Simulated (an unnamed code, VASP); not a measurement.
## Two plane-wave programs on KRu4

```
CELL_PARAMETERS angstrom
-3.29697 3.29697 1.90976
3.29697 -3.29697 1.90976
3.29697 3.29697 -1.90976
ATOMIC_POSITIONS crystal
K 0.00000 0.00000 0.00000
Ru 0.40796 0.17180 0.57976
Ru 0.17180 0.59204 0.76384
Ru 0.59204 0.82820 0.42024
Ru 0.82820 0.40796 0.23616
```

Change from the starting cell: species swapped into the LuAg4 type (I4/m, No. 87).

Alike in both runs: functional PBE; k mesh 12 × 12 × 12; occupations gaussian, width 0.1 eV; no spin polarisation.

The unnamed code relaxed the structure, and its values are those at the end. VASP's run is a single point on that final structure, the one shown.

|  | VASP | unnamed code |
| --- | --- | --- |
| version | VASP 6.6.1 | unnamed code |
| potentials or method | VASP PAW PBE potentials, release 64 (K_sv, Ru_pv) | scalar-relativistic, plane waves, PAW |
| plane-wave cutoff (eV) | 520 | 420 |
| valence electrons in the cell | 65 | 73 |

|  | VASP | unnamed code | unnamed code less VASP |
| --- | --- | --- | --- |
| gap on the k mesh at the Fermi level (eV) | none | none | - |
| pressure (GPa) | 0.3 | 0.0 | -0.29 |
| rms of the force components (eV/Å) | 0.005 | 0.000 | -0.0041 |

A gap of «none» marks a metal or a gap that the smearing closes. VASP's potentials hold 65 valence electrons a cell and the unnamed code's 73, so a difference there can come from the potentials and not from the codes.

Time and hardware:

- unnamed code: 152 s of wall time on 1 thread of an Intel Xeon Platinum 8259CL (Skylake/Cascade Lake), started by `dft run input.yaml --threads 1 --pin off --max-ram 2560MiB --backend cpu --events-out ev --progress --plain --runs-dir out`.

Each run was timed once on a shared host, so it is rough. The unnamed code's time covers its whole relaxation, of 4 steps. The unnamed code was a development build. These times show the scale of the cost.
